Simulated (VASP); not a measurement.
Set up this calculation in VASP 6.6.1, as the native input.

- Task: relaxation of cell and atoms
- Functional: LDA
- Potentials or basis: VASP PAW LDA potentials, release 64 (Ni, O, S)
- Cutoff: 700 eV
- k mesh: 12 × 12 × 1
- Occupations: fermi-dirac, width 0.02 eV
- Spin: no spin polarisation
- Dipole correction: yes
- Further INCAR settings: ALGO = Normal; EDIFF = 1e-07; NELMDL = -8; IBRION = 2; EDIFFG = -0.005; NSW = 80; ISIF = 3

The structure of NiSO lies in POSCAR:

```
NiSO
1.0
    3.0900850705      0.0000000000      0.0000000000
   -1.5450425353      2.6760921709      0.0000000000
    0.0000000000      0.0000000000     28.7292417592
Ni O S
1 1 1
Direct
    0.0000000000      0.0000000000      0.3172237342
    0.3333333333      0.6666666667      0.3483902844
    0.6666666667      0.3333333333      0.2741949825
```

The input as run:

INCAR

```
SYSTEM = NiSO
PREC = Accurate
ENCUT = 700
EDIFF = 1E-7
ISMEAR = -1
SIGMA = 0.02
LREAL = .FALSE.
LASPH = .TRUE.
NELM = 120
ALGO = Normal
ISIF = 3
LWAVE = .FALSE.
LCHARG = .FALSE.
LDIPOL = .TRUE.
IDIPOL = 3
DIPOL = 0.5 0.5 0.313
GGA = CA
IBRION = 2
NSW = 80
EDIFFG = -0.005
GGA_COMPAT = .FALSE.
NELMIN = 4
NELMDL = -8
LATTICE_CONSTRAINTS = .TRUE. .TRUE. .FALSE.
```

KPOINTS

```
Automatic mesh
0
G
  12 12 1
  0 0 0
```

Potentials or basis: VASP PAW LDA potentials, release 64 (Ni, O, S).

Run with:

```console
$ cat potpaw_LDA.64/Ni/POTCAR potpaw_LDA.64/O/POTCAR potpaw_LDA.64/S/POTCAR > POTCAR
$ mpirun -np 1 vasp_std > vasp.out
```

It gave:

The relaxed cell is a = 3.018 Å, b = 3.018 Å, c = 28.729 Å, α = 90.00°, β = 90.00°, γ = 120.00°, the space group after relaxing (to 0.1 Å) is P3m1 (No. 156) and the energy gained by relaxing is 27.8 meV/atom. The ionic steps are 8. The largest force after relaxing is 0.004 eV/Å and the band gap on the k mesh is 0.24 eV (least direct gap 0.90 eV).

Caveat: the relaxation moved the vacuum too, so the length across it says nothing of the material; the run has no spin polarisation.

Wall time 11 min on 1 thread of Intel(R) Xeon(R) 6975P-C (Granite Rapids), on a shared host, peak memory 0.43 GiB.
